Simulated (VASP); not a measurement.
# AlCo (Pm-3m) in VASP: a series of runs

AlCo is run at these levels: LDA; tasks: single point.

Program: VASP 6.6.1. These are calculated values, not measurements. Logs are shortened: lines on timing, memory, paths and dates and some standing lists are left out, and cuts for length are marked.

## (1) The cell of the first run

It takes space group Pm-3m (No. 221, cubic). Conventional cell: a = 2.794 Å, b = 2.794 Å, c = 2.794 Å, α = 90.00°, β = 90.00°, γ = 90.00°. Within 3.2 Å of Al (site symmetry m-3m) lie 8 Co at 2.42 Å and 6 Al at 2.79 Å. Within 3.2 Å of Co (site symmetry m-3m) lie 8 Al at 2.42 Å and 6 Co at 2.79 Å.

## (2) Single point, LDA

File INCAR:

```
SYSTEM = AlCo
PREC     = Accurate       ! precision mode
ENCUT    = 520            ! plane-wave cutoff, eV
EDIFF    = 1E-7           ! SCF threshold, eV
ISMEAR   = 0              ! smearing method
SIGMA    = 0.1            ! smearing width, eV
LREAL    = .False.        ! projectors in reciprocal space
LASPH    = .True.         ! aspherical terms in the spheres
NELM     = 80             ! most SCF steps
ALGO     = Normal         ! electronic algorithm
ISIF     = 2              ! what is computed and relaxed
LWAVE    = .False.        ! write WAVECAR
LCHARG   = .False.        ! write CHGCAR
NBANDS   = 13             ! bands
```

File KPOINTS:

```
Automatic mesh
0
Gamma
  14 14 14
  0 0 0
```

File POSCAR:

```
AlCo
1.0
    2.7937192601      0.0000000000      0.0000000000
    0.0000000000      2.7937192601      0.0000000000
    0.0000000000      0.0000000000      2.7937192601
Al Co
1 1
Direct
    0.0000000000      0.0000000000      0.0000000000
    0.5000000000      0.5000000000      0.5000000000
```

Potentials or basis: VASP PAW LDA potentials, release 64 (Al, Co).

On the command line:

```console
> cat potpaw_LDA.64/Al/POTCAR potpaw_LDA.64/Co/POTCAR > POTCAR
> mpirun -np 1 vasp_std > vasp.out
```

OUTCAR:

```text
SYSTEM = AlCo
   PREC = Accurate
   ENCUT = 520
   EDIFF = 1E-7
   ISMEAR = 0
   LREAL = .False.
   LASPH = .True.
   NELM = 80
   ISIF = 2

 ion  position               nearest neighbor table
   1  0.000  0.000  0.000-   2 2.42   2 2.42   2 2.42   2 2.42   2 2.42   2 2.42   2 2.42   2 2.42

   2  0.500  0.500  0.500-   1 2.42   1 2.42   1 2.42   1 2.42   1 2.42   1 2.42   1 2.42   1 2.42

  LATTYP: Found a simple cubic cell.
 ALAT       =     2.7937192601

  Lattice vectors:

 A1 = (   2.7937192601,   0.0000000000,   0.0000000000)
 A2 = (   0.0000000000,   2.7937192601,   0.0000000000)
 A3 = (   0.0000000000,   0.0000000000,   2.7937192601)

Analysis of symmetry for initial positions (statically):
=====================================================================
 Subroutine PRICEL returns:
 Original cell was already a primitive cell.

 Routine SETGRP: Setting up the symmetry group for a
 simple cubic supercell.

 Subroutine GETGRP returns: Found 48 space group operations
 (whereof 48 operations were pure point group operations)
 out of a pool of 48 trial point group operations.

The static configuration has the point symmetry O_h .

Analysis of symmetry for dynamics (positions and initial velocities):
=====================================================================
 Subroutine PRICEL returns:
 Original cell was already a primitive cell.

 Routine SETGRP: Setting up the symmetry group for a
 simple cubic supercell.

 Subroutine GETGRP returns: Found 48 space group operations
 (whereof 48 operations were pure point group operations)
 out of a pool of 48 trial point group operations.

The dynamic configuration has the point symmetry O_h .

 Subroutine INISYM returns: Found 48 space group operations
 (whereof 48 operations are pure point group operations),
 and found     1 'primitive' translations

----------------------------------------------------------------------------------------

                                     Primitive cell

  volume of cell :      21.8046

  direct lattice vectors                    reciprocal lattice vectors
     2.793719260  0.000000000  0.000000000     0.357945773  0.000000000  0.000000000
     0.000000000  2.793719260  0.000000000     0.000000000  0.357945773  0.000000000
     0.000000000  0.000000000  2.793719260     0.000000000  0.000000000  0.357945773

  length of vectors
     2.793719260  2.793719260  2.793719260     0.357945773  0.357945773  0.357945773

  position of ions in fractional coordinates (direct lattice)
     0.000000000  0.000000000  0.000000000
     0.500000000  0.500000000  0.500000000

  ion indices of the primitive-cell ions
   primitive index   ion index
                 1           1
                 2           2

----------------------------------------------------------------------------------------

 KPOINTS: Automatic mesh

Automatic generation of k-mesh.
 Grid dimensions read from file:
 generate k-points for:   14   14   14

 Generating k-lattice:

  Cartesian coordinates                     Fractional coordinates (reciprocal lattice)
     0.025567555  0.000000000  0.000000000     0.071428571  0.000000000  0.000000000
     0.000000000  0.025567555  0.000000000     0.000000000  0.071428571  0.000000000
     0.000000000  0.000000000  0.025567555     0.000000000  0.000000000  0.071428571

  Length of vectors
     0.025567555  0.025567555  0.025567555

  Shift w.r.t. Gamma in fractional coordinates (k-lattice)
     0.000000000  0.000000000  0.000000000

 Subroutine IBZKPT returns following result:
 ===========================================

 Found    120 irreducible k-points:

 Following reciprocal coordinates:
            Coordinates               Weight
  0.000000  0.000000  0.000000      1.000000
  0.071429  0.000000  0.000000      6.000000
  0.142857  0.000000  0.000000      6.000000
  0.214286  0.000000  0.000000      6.000000
  0.285714  0.000000  0.000000      6.000000
  0.357143  0.000000  0.000000      6.000000
[... 16 lines left out ...]
  0.285714  0.214286  0.000000     24.000000
  0.357143  0.214286  0.000000     24.000000
 [... further k-points ...]
   k-points           NKPTS =    120   k-points in BZ     NKDIM =    120   number of bands    NBANDS=     13
   number of dos      NEDOS =    301   number of ions     NIONS =      2
   total plane-waves  NPLWV =  13824
   dimension x,y,z NGX =    24 NGY =   24 NGZ =   24
   dimension x,y,z NGXF=    48 NGYF=   48 NGZF=   48
   ions per type =               1   1
   NGX,Y,Z   is equivalent  to a cutoff of  14.28, 14.28, 14.28 a.u.
   NGXF,Y,Z  is equivalent  to a cutoff of  28.56, 28.56, 28.56 a.u.
 SYSTEM =  AlCo
   PREC   = accura    normal or accurate (medium, high low for compatibility)
   ISTART =      0    job   : 0-new  1-cont  2-samecut
   ICHARG =      2    charge: 1-file 2-atom 10-const
   ISPIN  =      1    spin polarized calculation?
   LNONCOLLINEAR =      F non collinear calculations
   LSORBIT =      F    spin-orbit coupling
   LASPH  =      T    aspherical Exc in radial PAW
   ENCUT  =  520.0 eV  38.22 Ry    6.18 a.u.   5.19  5.19  5.19*2*pi/ulx,y,z
   NELM   =     80;   NELMIN=  2; NELMDL= -5     # of ELM steps
   EDIFF  = 0.1E-06   stopping-criterion for ELM
   LREAL  =      F    real-space projection
   EDIFFG = 0.1E-05   stopping-criterion for IOM
   NSW    =      0    number of steps for IOM
   IBRION =     -1    ionic relax: 0-MD 1-quasi-New 2-CG
   NFREE  =      0    steps in history (QN), initial steepest desc. (CG)
   ISIF   =      2    stress and relaxation
   ISYM   =      2    0-nonsym 1-usesym 2-fastsym
   POTIM  = 0.5000    time-step for ionic-motion
   TEBEG  =    0.0;   TEEND  =   0.0 temperature during run
   PSTRESS=    0.0 pullay stress
   NELECT =      12.0000    total number of electrons
   NUPDOWN=      -1.0000    fix difference up-down
   EMIN   =  10.00;   EMAX   =-10.00  energy-range for DOS
   EFERMI =   0.00;   METHOD = LEGACY
   ISMEAR =     0;   SIGMA  =   0.10  broadening in eV -4-tet -1-fermi 0-gaus
   EFERMI_NEDOS =   21; number of points for ismear=-14 and -15
   IALGO  =     38    algorithm
   IMIX   =      4    mixing-type and parameters
     AMIX     =   0.40;   BMIX     =  1.00
     AMIX_MAG =   1.60;   BMIX_MAG =  1.00
  volume/ion in A,a.u.               =      10.90        73.57
  Fermi-wavevector in a.u.,A,eV,Ry     =   1.341588  2.535234 24.488558  1.799858
  Thomas-Fermi vector in A             =   2.469810
   LORBIT       =      0    0 simple, 1 ext, 2 COOP (PROOUT), +10 PAW based schemes
   GGA     = CA    functional components
   LHFCALC =     F    Hartree Fock is set to
   AEXX    =    0.0000 exact exchange contribution
   IVDW    =     0    specifies the selected vdW correction
   LEPSILON=     F    determine dielectric tensor
   LRPA    =     F    only Hartree local field effects (RPA)
 non-spin polarized calculation
 Gauss-broadening in eV      SIGMA  =   0.10
  energy-cutoff  :      520.00
  volume of cell :       21.80
 maximum number of plane-waves:       624
 NGX is ok and might be reduce to    24

 number of electron      12.0000001 magnetization

 Free energy of the ion-electron system (eV)
  ---------------------------------------------------
  ext. energy  EPLUGINS =         0.00000000
  ---------------------------------------------------
  free energy    TOTEN  =       -13.71201741 eV

  energy without entropy =      -13.70912575  energy(sigma->0) =      -13.71057158

 E-fermi :  11.1260     XC(G=0): -12.8071

 val. band max:       11.1109254004   @ k =   0.5000   0.3571   0.0714
 cond. band min:      11.1933360084   @ k =   0.5000   0.2857   0.0000
 fundamental gap:      0.0824106080
 Fermi energy:        11.1259647210

 k-point     1 :       0.0000    0.0000    0.0000
  band No.  band energies     occupation
      1      -0.2974      2.00000
      2       7.8548      2.00000
      3       7.8548      2.00000
      4      10.2400      2.00000
      5      10.2400      2.00000
      6      10.2400      2.00000
      7      17.3701      0.00000
      8      17.3701      0.00000
      9      17.3701      0.00000
     10      20.1917      0.00000
     11      20.1917      0.00000
     12      27.3002      0.00000
     13      33.3608      0.00000

 k-point     2 :       0.0714    0.0000    0.0000
  band No.  band energies     occupation
      1      -0.1965      2.00000
      2       7.8489      2.00000
      3       7.8837      2.00000
      4      10.1831      2.00000
      5      10.1831      2.00000
      6      10.2462      2.00000
      7      16.4248      0.00000
      8      17.5112      0.00000
      9      17.5112      0.00000
     10      20.1722      0.00000
     11      21.0717      0.00000
     12      27.6104      0.00000
     13      32.2781      0.00000

 k-point     3 :       0.1429    0.0000    0.0000
  band No.  band energies     occupation
      1       0.1043      2.00000
      2       7.8040      2.00000
      3       7.9658      2.00000
      4      10.0307      2.00000
      5      10.0307      2.00000
      6      10.2634      2.00000
      7      14.8483      0.00000
      8      17.9171      0.00000
      9      17.9171      0.00000
     10      20.1148      0.00000
     11      22.4301      0.00000
     12      28.5785      0.00000
     13      30.5361      0.00000

 k-point     4 :       0.2143    0.0000    0.0000
  band No.  band energies     occupation
      1       0.5990      2.00000
      2       7.6315      2.00000
      3       8.0880      2.00000
      4       9.8265      2.00000
      5       9.8265      2.00000
      6      10.2884      2.00000
      7      13.3851      0.00000
      8      18.5463      0.00000
      9      18.5463      0.00000
     10      20.0242      0.00000
     11      23.5775      0.00000
     12      28.7853      0.00000
     13      28.7853      0.00000

 k-point     5 :       0.2857    0.0000    0.0000
  band No.  band energies     occupation
      1       1.2775      2.00000
      2       7.1903      2.00000
      3       8.2289      2.00000
      4       9.6179      2.00000
      5       9.6179      2.00000
      6      10.3163      2.00000
      7      12.2840      0.00000
      8      19.3534      0.00000
      9      19.3534      0.00000
     10      19.9114      0.00000
     11      24.5155      0.00000
     12      27.1243      0.00000
     13      27.1243      0.00000
[... 257 lines left out ...]
 k-point    22 :       0.2143    0.2143    0.0000
  band No.  band energies     occupation
      1       1.4626      2.00000
      2       7.9383      2.00000
      3       7.9609      2.00000
      4       9.3403      2.00000
      5       9.8368      2.00000
      6       9.9540      2.00000
      7      13.5053      0.00000
      8      15.0464      0.00000
      9      19.6722      0.00000
     10      21.3111      0.00000
     11      24.7849      0.00000
     12      26.7858      0.00000
     13      29.1323      0.00000

 k-point    23 :       0.2857    0.2143    0.0000
  band No.  band energies     occupation
      1       2.1120      2.00000
      2       7.5570      2.00000
      3       8.1593      2.00000
      4       9.2010      2.00000
      5       9.6812      2.00000
      6       9.9469      2.00000
      7      12.6346      0.00000
      8      15.2519      0.00000
      9      20.4502      0.00000
     10      20.8040      0.00000
     11      23.9961      0.00000
     12      27.6696      0.00000
     13      28.0657      0.00000

 k-point    24 :       0.3571    0.2143    0.0000
  band No.  band energies     occupation
      1       2.9151      2.00000
      2       6.8572      2.00000
      3       8.3771      2.00000
      4       9.1293      2.00000
      5       9.5188      2.00000
      6       9.9741      2.00000
      7      11.8437      0.00000
      8      15.8795      0.00000
      9      19.8353      0.00000
     10      21.3691      0.00000
     11      23.7917      0.00000
     12      26.1912      0.00000
     13      28.5664      0.00000

 [... further k-points ...]

------------------------ aborting loop because EDIFF is reached ----------------------------------------

  FORCE on cell =-STRESS in cart. coord.  units (eV):
  Direction    XX          YY          ZZ          XY          YZ          ZX
  --------------------------------------------------------------------------------------
  -------------------------------------------------------------------------------------
  Total        0.0445561      0.0445561      0.0445561     -0.0000000     -0.0000000     -0.0000000
  in kB        3.2739293      3.2739293      3.2739293     -0.0000000     -0.0000000     -0.0000000
  external PRESSURE =       3.2739293 kB  Pullay stress =       0.0000000 kB

 VOLUME and BASIS-vectors are now :
 -----------------------------------------------------------------------------
  energy-cutoff  :      520.00
  volume of cell :       21.80
      direct lattice vectors                 reciprocal lattice vectors
     2.793719260  0.000000000  0.000000000     0.357945773  0.000000000  0.000000000
     0.000000000  2.793719260  0.000000000     0.000000000  0.357945773  0.000000000
     0.000000000  0.000000000  2.793719260     0.000000000  0.000000000  0.357945773

 POSITION                                       TOTAL-FORCE (eV/Angst)
 -----------------------------------------------------------------------------------
      0.00000      0.00000      0.00000         0.000000      0.000000      0.000000
      1.39686      1.39686      1.39686         0.000000      0.000000      0.000000
 -----------------------------------------------------------------------------------
    total drift:                                0.000000     -0.000000     -0.000000

  FREE ENERGIE OF THE ION-ELECTRON SYSTEM (eV)
  ---------------------------------------------------
  free  energy   TOTEN  =       -13.7120174138 eV

  energy  without entropy=      -13.7091257450  energy(sigma->0) =      -13.71057158
```

Wall time 26 s (1 thread of AMD EPYC 7R43 (Zen 3), shared host); peak memory 0.12 GiB.

What came out:

| Property | Result |
| --- | --- |
| Free energy | -13.7120 eV |
| Pressure | 0.3 GPa |
| Band gap on the k mesh | zero (bands 6 and 7 overlap by 2.72 eV) |

Levels at points of the mesh, in eV from the Fermi level:
```tsv
k point	band 4	band 5	band 6	band 7	band 8	band 9
(0.00, 0.00, 0.00)	-0.89	-0.89	-0.89	6.24	6.24	6.24
(0.50, 0.00, 0.00)	-1.84	-1.84	-0.76	0.17	8.55	10.92
(0.50, 0.50, 0.00)	-2.74	-1.62	-1.62	-0.30	2.59	3.86
(0.50, 0.50, 0.50)	-0.26	-0.26	2.42	2.42	2.42	4.58
```

Caveat: the run has no spin polarisation. Spin polarisation is off, so any magnetic state and its effect on volume and gap are missing.

## (3) Single point, LDA

This run uses another cell than the first one, of the same volume but with other edges.

INCAR: that of step 2 with these lines changed.

```diff
@@ -8,7 +8,10 @@
 LASPH    = .True.         ! aspherical terms in the spheres
-NELM     = 80             ! most SCF steps
-ALGO     = Normal         ! electronic algorithm
+NELM     = 60             ! most SCF steps
+ALGO     = Fast           ! electronic algorithm
 ISIF     = 2              ! what is computed and relaxed
 LWAVE    = .False.        ! write WAVECAR
-LCHARG   = .False.        ! write CHGCAR
+LCHARG   = .True.         ! write CHGCAR
+LELF     = .True.         ! ELF
+LVHAR    = .True.       
 NBANDS   = 13             ! bands
+ISYM     = 0
```

File KPOINTS:

```
regular mesh
0
Gamma
  12 9 17
  0 0 0
```

File POSCAR:

```
AlCo
1.0
    2.7937192601      0.0000000000      0.0000000000
    0.0000000000      3.9509156671      0.0000000000
    0.0000000000      1.9754578336      1.9754578336
Al Co
1 1
Direct
    0.0000000000      0.0000000000      0.0000000000
    0.5000000000      0.5000000000      0.0000000000
```

Potentials or basis: VASP PAW LDA potentials, release 64 (Al, Co).

On the command line:

```console
> cat potpaw_LDA.64/Al/POTCAR potpaw_LDA.64/Co/POTCAR > POTCAR
> mpirun -np 1 vasp_std > vasp.out
```

It took 6.8 min on 1 thread of AMD EPYC 7R43 (Zen 3), shared host; peak memory 0.34 GiB.

Results (log left out):

| Quantity | Value |
| --- | --- |
| Free energy | -13.7113 eV |
| Pressure | 0.3 GPa |
| Band gap on the k mesh | zero (bands 6 and 7 overlap by 2.53 eV) |

Levels at points of the mesh, in eV from the Fermi level:
| k point | band 4 | band 5 | band 6 | band 7 | band 8 | band 9 |
| --- | --- | --- | --- | --- | --- | --- |
| (0.00, 0.00, 0.00) | -0.88 | -0.88 | -0.88 | 6.25 | 6.25 | 6.25 |
| (0.50, 0.00, 0.00) | -1.83 | -1.83 | -0.76 | 0.18 | 8.56 | 10.92 |

Caveat: the run has no spin polarisation. Spin polarisation is off, so any magnetic state and its effect on volume and gap are missing.

The gap in the log of VASP goes by the Fermi energy; the results here count the filled bands.